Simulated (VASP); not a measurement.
# CsZn2Se6 (P4/mmm) in VASP: a series of runs, part 2 of 2

VASP 6.6.1.

## (3) Single point, PBE (atoms taken out)

The input, INCAR:

```
SYSTEM = CsZn2Se6
PREC = Accurate ; ENCUT = 520
EDIFF = 1E-6 ; ISMEAR = 0
SIGMA = 0.1 ; LREAL = .False.
LASPH = .True. ; NELM = 60
ALGO = Normal ; ISIF = 2
LWAVE = .False. ; LCHARG = .False.
GGA = PE ; NBANDS = 44
```

The input, KPOINTS:

```
regular mesh
0
Gamma
  6 6 8
  0 0 0
```

The input, POSCAR:

```
CsZn2Se6
1.0
    7.9672263474      0.0000000000      0.0000000000
    0.0000000000      7.9672263474      0.0000000000
    0.0000000000      0.0000000000      4.7900257540
Cs Zn Se
1 2 6
Direct
    0.5000000000      0.5000000000      0.5000000000
    0.0000000000      0.5000000000      0.0000000000
    0.5000000000      0.0000000000      0.0000000000
    0.0000000000      0.5000000000      0.5000000000
    0.5000000000      0.0000000000      0.5000000000
    0.1533221466      0.8466778534      0.0000000000
    0.8466778534      0.1533221466      0.0000000000
    0.1533221466      0.1533221466      0.0000000000
    0.8466778534      0.8466778534      0.0000000000
```

Potentials or basis: VASP PAW PBE potentials, release 64 (Cs_sv, Zn, Se).

Launch:

```bash
> cat potpaw_PBE.64/Cs_sv/POTCAR potpaw_PBE.64/Zn/POTCAR potpaw_PBE.64/Se/POTCAR > POTCAR
> mpirun -np 1 vasp_std > vasp.out
```

OUTCAR:

```text
SYSTEM = CsZn2Se6
   PREC = Accurate
   ENCUT = 520
   EDIFF = 1E-6
   ISMEAR = 0
   LREAL = .False.
   LASPH = .True.
   NELM = 60
   ISIF = 2
   GGA = PE

 ion  position               nearest neighbor table
   1  0.500  0.500  0.500-
   2  0.000  0.500  0.000-   4 2.40   4 2.40
   3  0.500  0.000  0.000-   5 2.40   5 2.40
   4  0.000  0.500  0.500-   2 2.40   2 2.40
   5  0.500  0.000  0.500-   3 2.40   3 2.40
   6  0.153  0.847  0.000-   8 2.44   9 2.44
   7  0.847  0.153  0.000-   8 2.44   9 2.44
   8  0.153  0.153  0.000-   6 2.44   7 2.44
   9  0.847  0.847  0.000-   6 2.44   7 2.44

  LATTYP: Found a simple tetragonal cell.
 ALAT       =     7.9672263474
 C/A-ratio  =     0.6012162257

  Lattice vectors:

 A1 = (   7.9672263474,   0.0000000000,   0.0000000000)
 A2 = (   0.0000000000,   7.9672263474,   0.0000000000)
 A3 = (   0.0000000000,   0.0000000000,   4.7900257540)

Analysis of symmetry for initial positions (statically):
=====================================================================
 Subroutine PRICEL returns:
 Original cell was already a primitive cell.

 Routine SETGRP: Setting up the symmetry group for a
 simple tetragonal supercell.

 Subroutine GETGRP returns: Found 16 space group operations
 (whereof 16 operations were pure point group operations)
 out of a pool of 16 trial point group operations.

The static configuration has the point symmetry D_4h.

Analysis of symmetry for dynamics (positions and initial velocities):
=====================================================================
 Subroutine PRICEL returns:
 Original cell was already a primitive cell.

 Routine SETGRP: Setting up the symmetry group for a
 simple tetragonal supercell.

 Subroutine GETGRP returns: Found 16 space group operations
 (whereof 16 operations were pure point group operations)
 out of a pool of 16 trial point group operations.

The dynamic configuration has the point symmetry D_4h.

 Subroutine INISYM returns: Found 16 space group operations
 (whereof 16 operations are pure point group operations),
 and found     1 'primitive' translations

----------------------------------------------------------------------------------------

                                     Primitive cell

  volume of cell :     304.0550

  direct lattice vectors                    reciprocal lattice vectors
     7.967226347  0.000000000  0.000000000     0.125514195  0.000000000  0.000000000
     0.000000000  7.967226347  0.000000000     0.000000000  0.125514195  0.000000000
     0.000000000  0.000000000  4.790025754     0.000000000  0.000000000  0.208767145

  length of vectors
     7.967226347  7.967226347  4.790025754     0.125514195  0.125514195  0.208767145

  position of ions in fractional coordinates (direct lattice)
     0.500000000  0.500000000  0.500000000
     0.000000000  0.500000000  0.000000000
     0.500000000  0.000000000  0.000000000
     0.000000000  0.500000000  0.500000000
     0.500000000  0.000000000  0.500000000
     0.153322147  0.846677853  0.000000000
     0.846677853  0.153322147  0.000000000
[... 46 lines left out ...]
  0.500000  0.000000  0.000000      2.000000
  0.166667  0.166667  0.000000      4.000000
  0.333333  0.166667  0.000000      8.000000
[... 16 lines left out ...]
  0.333333  0.000000  0.250000      8.000000
  0.500000  0.000000  0.250000      4.000000
 [... further k-points ...]
   k-points           NKPTS =     50   k-points in BZ     NKDIM =     50   number of bands    NBANDS=     44
   number of dos      NEDOS =    301   number of ions     NIONS =      9
   total plane-waves  NPLWV = 129600
   dimension x,y,z NGX =    60 NGY =   60 NGZ =   36
   dimension x,y,z NGXF=   120 NGYF=  120 NGZF=   72
   ions per type =               1   2   6
   NGX,Y,Z   is equivalent  to a cutoff of  12.52, 12.52, 12.49 a.u.
   NGXF,Y,Z  is equivalent  to a cutoff of  25.04, 25.04, 24.99 a.u.
 SYSTEM =  CsZn2Se6
   PREC   = accura    normal or accurate (medium, high low for compatibility)
   ISTART =      0    job   : 0-new  1-cont  2-samecut
   ICHARG =      2    charge: 1-file 2-atom 10-const
   ISPIN  =      1    spin polarized calculation?
   LNONCOLLINEAR =      F non collinear calculations
   LSORBIT =      F    spin-orbit coupling
   LASPH  =      T    aspherical Exc in radial PAW
   ENCUT  =  520.0 eV  38.22 Ry    6.18 a.u.  14.81 14.81  8.91*2*pi/ulx,y,z
   NELM   =     60;   NELMIN=  2; NELMDL= -5     # of ELM steps
   EDIFF  = 0.1E-05   stopping-criterion for ELM
   LREAL  =      F    real-space projection
   EDIFFG = 0.1E-04   stopping-criterion for IOM
   NSW    =      0    number of steps for IOM
   IBRION =     -1    ionic relax: 0-MD 1-quasi-New 2-CG
   NFREE  =      0    steps in history (QN), initial steepest desc. (CG)
   ISIF   =      2    stress and relaxation
   ISYM   =      2    0-nonsym 1-usesym 2-fastsym
   POTIM  = 0.5000    time-step for ionic-motion
   TEBEG  =    0.0;   TEEND  =   0.0 temperature during run
   PSTRESS=    0.0 pullay stress
   NELECT =      69.0000    total number of electrons
   NUPDOWN=      -1.0000    fix difference up-down
   EMIN   =  10.00;   EMAX   =-10.00  energy-range for DOS
   EFERMI =   0.00;   METHOD = LEGACY
   ISMEAR =     0;   SIGMA  =   0.10  broadening in eV -4-tet -1-fermi 0-gaus
   EFERMI_NEDOS =   21; number of points for ismear=-14 and -15
   IALGO  =     38    algorithm
   IMIX   =      4    mixing-type and parameters
     AMIX     =   0.40;   BMIX     =  1.00
     AMIX_MAG =   1.60;   BMIX_MAG =  1.00
  volume/ion in A,a.u.               =      33.78       227.98
  Fermi-wavevector in a.u.,A,eV,Ry     =   0.998559  1.887003 13.566647  0.997120
  Thomas-Fermi vector in A             =   2.130791
   LORBIT       =      0    0 simple, 1 ext, 2 COOP (PROOUT), +10 PAW based schemes
   GGA     = PE    functional components
   LHFCALC =     F    Hartree Fock is set to
   AEXX    =    0.0000 exact exchange contribution
   IVDW    =     0    specifies the selected vdW correction
   LEPSILON=     F    determine dielectric tensor
   LRPA    =     F    only Hartree local field effects (RPA)
 non-spin polarized calculation
 Gauss-broadening in eV      SIGMA  =   0.10
  energy-cutoff  :      520.00
  volume of cell :      304.06
 maximum number of plane-waves:      8280
 NGX is ok and might be reduce to    60

 number of electron      69.0000069 magnetization

 Free energy of the ion-electron system (eV)
  ---------------------------------------------------
  ext. energy  EPLUGINS =         0.00000000
  ---------------------------------------------------
  free energy    TOTEN  =       -24.50393571 eV

  energy without entropy =      -24.44323881  energy(sigma->0) =      -24.47358726

 E-fermi :   1.3298     XC(G=0):  -7.8935

 val. band max:        1.3277323973   @ k =   0.3333   0.3333   0.2500
 cond. band min:       1.3326632300   @ k =   0.5000   0.0000   0.5000
 fundamental gap:      0.0049308327
 Fermi energy:         1.3298306752

 k-point     1 :       0.0000    0.0000    0.0000
  band No.  band energies     occupation
      1     -21.1828      2.00000
      2     -14.2388      2.00000
      3     -12.0044      2.00000
      4     -12.0044      2.00000
      5     -11.1767      2.00000
      6     -11.1282      2.00000
[... 1117 lines left out ...]
     43       5.3105      0.00000
     44       5.8326      0.00000

 [... further k-points ...]

------------------------ aborting loop because EDIFF is reached ----------------------------------------

  FORCE on cell =-STRESS in cart. coord.  units (eV):
  Direction    XX          YY          ZZ          XY          YZ          ZX
  --------------------------------------------------------------------------------------
  -------------------------------------------------------------------------------------
  Total        0.1077765      0.1077765      0.2875922      0.0000000      0.0000000      0.0000000
  in kB        0.5679139      0.5679139      1.5154290      0.0000000      0.0000000      0.0000000
  external PRESSURE =       0.8837523 kB  Pullay stress =       0.0000000 kB

 VOLUME and BASIS-vectors are now :
 -----------------------------------------------------------------------------
  energy-cutoff  :      520.00
  volume of cell :      304.06
      direct lattice vectors                 reciprocal lattice vectors
     7.967226347  0.000000000  0.000000000     0.125514195  0.000000000  0.000000000
     0.000000000  7.967226347  0.000000000     0.000000000  0.125514195  0.000000000
     0.000000000  0.000000000  4.790025754     0.000000000  0.000000000  0.208767145

 POSITION                                       TOTAL-FORCE (eV/Angst)
 -----------------------------------------------------------------------------------
      3.98361      3.98361      2.39501         0.000000      0.000000      0.000000
      0.00000      3.98361      0.00000         0.000000      0.000000      0.000000
      3.98361      0.00000      0.00000         0.000000      0.000000      0.000000
      0.00000      3.98361      2.39501         0.000000      0.000000      0.000000
      3.98361      0.00000      2.39501         0.000000      0.000000      0.000000
      1.22155      6.74567      0.00000         0.011653     -0.011653      0.000000
      6.74567      1.22155      0.00000        -0.011653      0.011653     -0.000000
      1.22155      1.22155      0.00000         0.011653      0.011653      0.000000
      6.74567      6.74567      0.00000        -0.011653     -0.011653     -0.000000
 -----------------------------------------------------------------------------------
    total drift:                               -0.000000     -0.000000     -0.000000

  FREE ENERGIE OF THE ION-ELECTRON SYSTEM (eV)
  ---------------------------------------------------
  free  energy   TOTEN  =       -24.5039357119 eV

  energy  without entropy=      -24.4432388137  energy(sigma->0) =      -24.47358726
```

It took 11 min on 1 thread of Intel Xeon Platinum 8124M at 3.00GHz (Skylake/Cascade Lake), shared host; peak memory 0.75 GiB.

What came out:

* Free energy: -24.5039 eV
* Pressure: 0.1 GPa
* Largest force: 0.016 eV/Å
* Band gap on the k mesh: zero (an odd number of electrons rules out a gap without spin polarisation)

Forces in eV/Å, atoms in the order of the input:
```
Cs   0.000  0.000  0.000
Zn   0.000  0.000  0.000
Zn   0.000  0.000  0.000
Se   0.000  0.000  0.000
Se   0.000  0.000  0.000
Se   0.012 -0.012  0.000
Se  -0.012  0.012  0.000
Se   0.012  0.012  0.000
Se  -0.012 -0.012  0.000
```

Stress tensor (GPa, compression positive):
```
0.06 0.00 0.00
0.00 0.06 0.00
0.00 0.00 0.15
```

Caveat: the cell differs from its parent crystal (atoms taken out); spin-orbit coupling is left out, which moves the levels of the heavy elements; an odd number of electrons without spin polarisation forces a metal; a magnetic or distorted state may lie lower.

The gap in the log of VASP goes by the Fermi energy; the results here count the filled bands.